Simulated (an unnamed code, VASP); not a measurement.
BN in VASP and in the unnamed code

File INCAR:

```
PREC = Accurate
ENCUT = 600
EDIFF = 1E-6
ISMEAR = 0
SIGMA = 0.05
LREAL = F
LASPH = T
NELM = 120
ALGO = Normal
ISIF = 2
LWAVE = F
LCHARG = F
GGA = CA
NBANDS = 11
GGA_COMPAT = F
```

Contents of KPOINTS:

```
Automatic mesh
0
Gamma
  12 12 12
```

File POSCAR:

```
BN
1.0
    0.0000000000      1.8135804102      1.8135804102
    1.8135804102      0.0000000000      1.8135804102
    1.8135804102      1.8135804102      0.0000000000
B N
1 1
Direct
    0.0000000000      0.0000000000      0.0000000000
    0.7500000000      0.7500000000      0.7500000000
```

Input for the unnamed code:

```yaml
crystal:
  lattice:
    - [0.0, 1.8135804102, 1.8135804102]
    - [1.8135804102, 0.0, 1.8135804102]
    - [1.8135804102, 1.8135804102, 0.0]
  atoms:
    - { symbol: B, position: [0.0, 0.0, 0.0] }
    - { symbol: "N", position: [0.75, 0.75, 0.75] }
basis:
  ecutwfc: 520.0
kpoints:
  mp_grid: { grid: [12, 12, 12] }
hamiltonian:
  xc: lda
  pseudopotentials: { kind: paw, paw: { folder: soft_1 } }
scf:
  occupations: { method: gaussian, width: 0.05 }
output:
  forces: true
  stress: true
  eigenvalues: true
  write_density: true
  write_potential: true
  elf: true
  volumetric_format: npy
```

Alike in both runs: task single point; functional LDA; k mesh 12 × 12 × 12; occupations gaussian, width 0.05 eV; no spin polarisation.

|  | VASP | unnamed code |
| --- | --- | --- |
| version | VASP 6.6.1 | unnamed code |
| potentials or method | VASP PAW LDA potentials, release 64 (B, N) | scalar-relativistic, plane waves, PAW |
| plane-wave cutoff (eV) | 600 | 520 |
| valence electrons in the cell | 8 | 8 |

|  | VASP | unnamed code | unnamed code less VASP |
| --- | --- | --- | --- |
| gap on the k mesh at the Fermi level (eV) | 4.33 | 4.34 | +0.010 |
| least direct gap on the mesh (eV) | 8.64 | 8.64 | +0.006 |
| pressure (GPa) | -13.9 | -14.7 | -0.78 |

The unnamed code warns that its potentials were made for another functional, while VASP's fit it. LDA's correlation is that of Perdew and Zunger in VASP and of Perdew and Wang (1992) in the unnamed code.

How long it took:

- unnamed code: 3 s of wall time on 1 thread of an Arm Neoverse N1, started by `dft run input.yaml --threads 1 --pin off --max-ram 2048MiB --backend cpu --events-out ev --progress --plain --runs-dir out`.

Each time is that of a single run on a host shared with other jobs, which can slow it. A time includes anything else that the run computed. The unnamed code was a development build. These times show the scale of the cost.
